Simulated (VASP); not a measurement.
Set up this calculation in VASP 6.6.1, as the native input.

* Task: single point
* Functional: PBEsol
* Potentials or basis: VASP PAW PBE potentials, release 64 (Mg, Se)
* Cutoff: 600 eV
* k mesh: 6 × 6 × 4
* Occupations: gaussian, width 0.01 eV
* Spin: no spin polarisation
* Dipole correction: no
* Further INCAR settings: ALGO = Normal; EDIFF = 1e-06; NBANDS = 16

The structure of MgSe lies in POSCAR:

```
MgSe
1.0
    4.1984010632      0.0000000000      0.0000000000
   -2.0992005316      3.6359219760      0.0000000000
    0.0000000000      0.0000000000      6.7507792617
Mg Se
2 2
Direct
    0.6666666667      0.3333333333      0.4976203343
    0.3333333333      0.6666666667      0.9976203343
    0.6666666667      0.3333333333      0.8773796657
    0.3333333333      0.6666666667      0.3773796657
```

These files were run (other wordings do the same):

INCAR

```
SYSTEM = MgSe
  PREC = Accurate
  ENCUT = 600
  EDIFF = 1E-6
  ISMEAR = 0
  SIGMA = 0.01
  LREAL = .False.
  LASPH = .True.
  NELM = 120
  ALGO = Normal
  ISIF = 2
  LWAVE = .False.
  LCHARG = .True.
  GGA = PS
  LELF = .True.
  LVHAR = .True.
  NBANDS = 16
  GGA_COMPAT = .False.
```

KPOINTS

```
Automatic mesh
0
Gamma
  6 6 4
  0 0 0
```

Potentials or basis: VASP PAW PBE potentials, release 64 (Mg, Se).

Command:

```bash
$ cat potpaw_PBE.64/Mg/POTCAR potpaw_PBE.64/Se/POTCAR > POTCAR
$ mpirun -np 1 vasp_std > vasp.out
```

Results of the run:

| Item | Value |
| --- | --- |
| Pressure | 0.8 GPa |
| Band gap on the k mesh | 2.59 eV |

Caveat: the PAW data sets were made with another functional, which shifts forces and pressure a little.

It took 20 s on 1 thread of Intel(R) Xeon(R) 6975P-C (Granite Rapids), on a shared host, peak memory 0.25 GiB.
